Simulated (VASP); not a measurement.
# PbSe (Fm-3m) in VASP: single point with PBE

Aim: the single point of PbSe with PBE.

All numbers are computed with VASP 6.6.1; they aren't measurements. Logs are shortened: lines on timing, memory, paths and dates and some standing lists are left out, and cuts for length are marked.

**1. The cell of the first run**

The structure is cubic, space group Fm-3m (No. 225). Conventional cell: a = 6.140 Å, b = 6.140 Å, c = 6.140 Å, α = 90.00°, β = 90.00°, γ = 90.00°. Within 4.0 Å of Pb (site symmetry m-3m) lie 6 Se at 3.07 Å. Within 4.0 Å of Se (site symmetry m-3m) lie 6 Pb at 3.07 Å.

**2. Single point, PBE**

Contents of INCAR:

```
SYSTEM = PbSe
ALGO = Normal
EDIFF = 1E-6
ENCUT = 500
GGA = PE
GGA_COMPAT = .False.
ISIF = 2
ISMEAR = 0
LASPH = .True.
LCHARG = .False.
LREAL = .False.
LWAVE = .False.
NBANDS = 17
NELM = 120
PREC = Accurate
SIGMA = 0.02
```

Contents of KPOINTS:

```
k-points
0
Gamma
  10 10 10
  0 0 0
```

Contents of POSCAR:

```
PbSe
1.0
    0.0000000000      3.0702431508      3.0702431508
    3.0702431508      0.0000000000      3.0702431508
    3.0702431508      3.0702431508      0.0000000000
Pb Se
1 1
Direct
    0.0000000000      0.0000000000      0.0000000000
    0.5000000000      0.5000000000      0.5000000000
```

Potentials or basis: VASP PAW PBE potentials, release 64 (Pb_d, Se).

Run with:

```
> cat potpaw_PBE.64/Pb_d/POTCAR potpaw_PBE.64/Se/POTCAR > POTCAR
> mpirun -np 1 vasp_std > vasp.out
```

OUTCAR:

```text
SYSTEM = PbSe
   EDIFF = 1E-6
   ENCUT = 500
   GGA = PE
   ISIF = 2
   ISMEAR = 0
   LASPH = .True.
   LREAL = .False.
   NELM = 120
   PREC = Accurate

 ion  position               nearest neighbor table
   1  0.000  0.000  0.000-   2 3.07   2 3.07   2 3.07   2 3.07   2 3.07   2 3.07
   2  0.500  0.500  0.500-   1 3.07   1 3.07   1 3.07   1 3.07   1 3.07   1 3.07

  LATTYP: Found a face centered cubic cell.
 ALAT       =     6.1404863016

  Lattice vectors:

 A1 = (   0.0000000000,   3.0702431508,   3.0702431508)
 A2 = (   3.0702431508,   0.0000000000,   3.0702431508)
 A3 = (   3.0702431508,   3.0702431508,   0.0000000000)

Analysis of symmetry for initial positions (statically):
=====================================================================
 Subroutine PRICEL returns:
 Original cell was already a primitive cell.

 Routine SETGRP: Setting up the symmetry group for a
 face centered cubic supercell.

 Subroutine GETGRP returns: Found 48 space group operations
 (whereof 48 operations were pure point group operations)
 out of a pool of 48 trial point group operations.

The static configuration has the point symmetry O_h .

Analysis of symmetry for dynamics (positions and initial velocities):
=====================================================================
 Subroutine PRICEL returns:
 Original cell was already a primitive cell.

 Routine SETGRP: Setting up the symmetry group for a
 face centered cubic supercell.

 Subroutine GETGRP returns: Found 48 space group operations
 (whereof 48 operations were pure point group operations)
 out of a pool of 48 trial point group operations.

The dynamic configuration has the point symmetry O_h .

 Subroutine INISYM returns: Found 48 space group operations
 (whereof 48 operations are pure point group operations),
 and found     1 'primitive' translations

----------------------------------------------------------------------------------------

                                     Primitive cell

  volume of cell :      57.8826

  direct lattice vectors                    reciprocal lattice vectors
     0.000000000  3.070243151  3.070243151    -0.162853551  0.162853551  0.162853551
     3.070243151  0.000000000  3.070243151     0.162853551 -0.162853551  0.162853551
     3.070243151  3.070243151  0.000000000     0.162853551  0.162853551 -0.162853551

  length of vectors
     4.341979504  4.341979504  4.341979504     0.282070625  0.282070625  0.282070625

  position of ions in fractional coordinates (direct lattice)
     0.000000000  0.000000000  0.000000000
     0.500000000  0.500000000  0.500000000

  ion indices of the primitive-cell ions
   primitive index   ion index
                 1           1
                 2           2

----------------------------------------------------------------------------------------

 KPOINTS: k-points

Automatic generation of k-mesh.
 Grid dimensions read from file:
 generate k-points for:   10   10   10

 Generating k-lattice:

  Cartesian coordinates                     Fractional coordinates (reciprocal lattice)
    -0.016285355  0.016285355  0.016285355     0.100000000  0.000000000  0.000000000
     0.016285355 -0.016285355  0.016285355     0.000000000  0.100000000  0.000000000
     0.016285355  0.016285355 -0.016285355     0.000000000  0.000000000  0.100000000

  Length of vectors
     0.028207062  0.028207062  0.028207062

  Shift w.r.t. Gamma in fractional coordinates (k-lattice)
     0.000000000  0.000000000  0.000000000

 Subroutine IBZKPT returns following result:
 ===========================================

 Found     47 irreducible k-points:

 Following reciprocal coordinates:
            Coordinates               Weight
  0.000000  0.000000  0.000000      1.000000
  0.100000  0.000000  0.000000      8.000000
  0.200000  0.000000  0.000000      8.000000
  0.300000  0.000000  0.000000      8.000000
  0.400000  0.000000  0.000000      8.000000
  0.500000  0.000000  0.000000      4.000000
[... 16 lines left out ...]
  0.300000  0.300000  0.000000      6.000000
  0.400000  0.300000  0.000000     24.000000
 [... further k-points ...]
   k-points           NKPTS =     47   k-points in BZ     NKDIM =     47   number of bands    NBANDS=     17
   number of dos      NEDOS =    301   number of ions     NIONS =      2
   total plane-waves  NPLWV =  32768
   dimension x,y,z NGX =    32 NGY =   32 NGZ =   32
   dimension x,y,z NGXF=    64 NGYF=   64 NGZF=   64
   ions per type =               1   1
   NGX,Y,Z   is equivalent  to a cutoff of  12.25, 12.25, 12.25 a.u.
   NGXF,Y,Z  is equivalent  to a cutoff of  24.50, 24.50, 24.50 a.u.
 SYSTEM =  PbSe
   PREC   = accura    normal or accurate (medium, high low for compatibility)
   ISTART =      0    job   : 0-new  1-cont  2-samecut
   ICHARG =      2    charge: 1-file 2-atom 10-const
   ISPIN  =      1    spin polarized calculation?
   LNONCOLLINEAR =      F non collinear calculations
   LSORBIT =      F    spin-orbit coupling
   LASPH  =      T    aspherical Exc in radial PAW
   ENCUT  =  500.0 eV  36.75 Ry    6.06 a.u.   7.92  7.92  7.92*2*pi/ulx,y,z
   NELM   =    120;   NELMIN=  2; NELMDL= -5     # of ELM steps
   EDIFF  = 0.1E-05   stopping-criterion for ELM
   LREAL  =      F    real-space projection
   EDIFFG = 0.1E-04   stopping-criterion for IOM
   NSW    =      0    number of steps for IOM
   IBRION =     -1    ionic relax: 0-MD 1-quasi-New 2-CG
   NFREE  =      0    steps in history (QN), initial steepest desc. (CG)
   ISIF   =      2    stress and relaxation
   ISYM   =      2    0-nonsym 1-usesym 2-fastsym
   POTIM  = 0.5000    time-step for ionic-motion
   TEBEG  =    0.0;   TEEND  =   0.0 temperature during run
   PSTRESS=    0.0 pullay stress
   NELECT =      20.0000    total number of electrons
   NUPDOWN=      -1.0000    fix difference up-down
   EMIN   =  10.00;   EMAX   =-10.00  energy-range for DOS
   EFERMI =   0.00;   METHOD = LEGACY
   ISMEAR =     0;   SIGMA  =   0.02  broadening in eV -4-tet -1-fermi 0-gaus
   EFERMI_NEDOS =   21; number of points for ismear=-14 and -15
   IALGO  =     38    algorithm
   IMIX   =      4    mixing-type and parameters
     AMIX     =   0.40;   BMIX     =  1.00
     AMIX_MAG =   1.60;   BMIX_MAG =  1.00
  volume/ion in A,a.u.               =      28.94       195.31
  Fermi-wavevector in a.u.,A,eV,Ry     =   1.148776  2.170872 17.955425  1.319687
  Thomas-Fermi vector in A             =   2.285449
   LORBIT       =      0    0 simple, 1 ext, 2 COOP (PROOUT), +10 PAW based schemes
   GGA     = PE    functional components
   LHFCALC =     F    Hartree Fock is set to
   AEXX    =    0.0000 exact exchange contribution
   IVDW    =     0    specifies the selected vdW correction
   LEPSILON=     F    determine dielectric tensor
   LRPA    =     F    only Hartree local field effects (RPA)
 non-spin polarized calculation
 Gauss-broadening in eV      SIGMA  =   0.02
  energy-cutoff  :      500.00
  volume of cell :       57.88
 maximum number of plane-waves:      1480
   NGX = 15   NGY = 15   NGZ = 15

 number of electron      19.9999997 magnetization

 Free energy of the ion-electron system (eV)
  ---------------------------------------------------
  ext. energy  EPLUGINS =         0.00000000
  ---------------------------------------------------
  free energy    TOTEN  =        -8.18499992 eV

  energy without entropy =       -8.18499992  energy(sigma->0) =       -8.18499992

 E-fermi :   5.0875     XC(G=0):  -9.4866

 val. band max:        4.9464829227   @ k =   0.5000   0.0000   0.0000
 cond. band min:       5.2686118319   @ k =   0.5000   0.0000   0.0000
 fundamental gap:      0.3221289092
 Fermi energy:         5.0875293289

 k-point     1 :       0.0000    0.0000    0.0000
  band No.  band energies     occupation
      1     -11.8684      2.00000
      2     -11.8684      2.00000
      3     -11.8684      2.00000
      4     -11.8639      2.00000
      5     -11.8639      2.00000
      6      -8.5609      2.00000
[... 9 lines left out ...]
     16      11.4898      0.00000
     17      13.1563      0.00000

 k-point     2 :       0.1000    0.0000    0.0000
  band No.  band energies     occupation
      1     -11.8680      2.00000
      2     -11.8679      2.00000
      3     -11.8679      2.00000
      4     -11.8637      2.00000
      5     -11.8637      2.00000
      6      -8.4859      2.00000
[... 9 lines left out ...]
     16      11.7153      0.00000
     17      13.9172      0.00000

 k-point     3 :       0.2000    0.0000    0.0000
  band No.  band energies     occupation
      1     -11.8729      2.00000
      2     -11.8729      2.00000
      3     -11.8672      2.00000
      4     -11.8566      2.00000
      5     -11.8566      2.00000
      6      -8.2725      2.00000
[... 9 lines left out ...]
     16      12.2884      0.00000
     17      15.3418      0.00000

 k-point     4 :       0.3000    0.0000    0.0000
  band No.  band energies     occupation
      1     -11.8800      2.00000
      2     -11.8800      2.00000
      3     -11.8662      2.00000
      4     -11.8469      2.00000
      5     -11.8469      2.00000
      6      -7.9631      2.00000
[... 9 lines left out ...]
     16      13.1594      0.00000
     17      16.6892      0.00000
[... 343 lines left out ...]
      1     -11.8858      2.00000
      2     -11.8783      2.00000
      3     -11.8635      2.00000
      4     -11.8527      2.00000
      5     -11.8457      2.00000
      6      -7.8518      2.00000
[... 9 lines left out ...]
     16      14.4740      0.00000
     17      15.0990      0.00000

 k-point    23 :       0.3000    0.3000    0.0000
  band No.  band energies     occupation
      1     -11.9301      2.00000
      2     -11.8798      2.00000
      3     -11.8520      2.00000
      4     -11.8408      2.00000
      5     -11.8408      2.00000
      6      -7.7419      2.00000
[... 9 lines left out ...]
     16      14.9750      0.00000
     17      15.4826      0.00000

 k-point    24 :       0.4000    0.3000    0.0000
  band No.  band energies     occupation
      1     -11.9463      2.00000
      2     -11.8797      2.00000
      3     -11.8534      2.00000
      4     -11.8362      2.00000
      5     -11.8337      2.00000
      6      -7.5012      2.00000
[... 9 lines left out ...]
     16      15.6678      0.00000
     17      16.4075      0.00000

 [... further k-points ...]

------------------------ aborting loop because EDIFF is reached ----------------------------------------

  FORCE on cell =-STRESS in cart. coord.  units (eV):
  Direction    XX          YY          ZZ          XY          YZ          ZX
  --------------------------------------------------------------------------------------
  -------------------------------------------------------------------------------------
  Total        0.6828144      0.6828144      0.6828144      0.0000000      0.0000000     -0.0000000
  in kB       18.9001378     18.9001378     18.9001378      0.0000000      0.0000000     -0.0000000
  external PRESSURE =      18.9001378 kB  Pullay stress =       0.0000000 kB

 VOLUME and BASIS-vectors are now :
 -----------------------------------------------------------------------------
  energy-cutoff  :      500.00
  volume of cell :       57.88
      direct lattice vectors                 reciprocal lattice vectors
     0.000000000  3.070243151  3.070243151    -0.162853551  0.162853551  0.162853551
     3.070243151  0.000000000  3.070243151     0.162853551 -0.162853551  0.162853551
     3.070243151  3.070243151  0.000000000     0.162853551  0.162853551 -0.162853551

 POSITION                                       TOTAL-FORCE (eV/Angst)
 -----------------------------------------------------------------------------------
      0.00000      0.00000      0.00000         0.000000     -0.000000      0.000000
      3.07024      3.07024      3.07024        -0.000000      0.000000     -0.000000
 -----------------------------------------------------------------------------------
    total drift:                                0.000000     -0.000000     -0.000000

  FREE ENERGIE OF THE ION-ELECTRON SYSTEM (eV)
  ---------------------------------------------------
  free  energy   TOTEN  =        -8.1849999217 eV

  energy  without entropy=       -8.1849999217  energy(sigma->0) =       -8.18499992
```

Wall time 30 s (1 thread of Intel Xeon 8481C, shared host); peak memory 0.2 GiB.

What came out:

* Free energy: -8.1850 eV
* Pressure: 1.9 GPa
* Band gap on the k mesh: 0.32 eV

Caveat: spin-orbit coupling is left out, which moves the levels of the heavy elements.
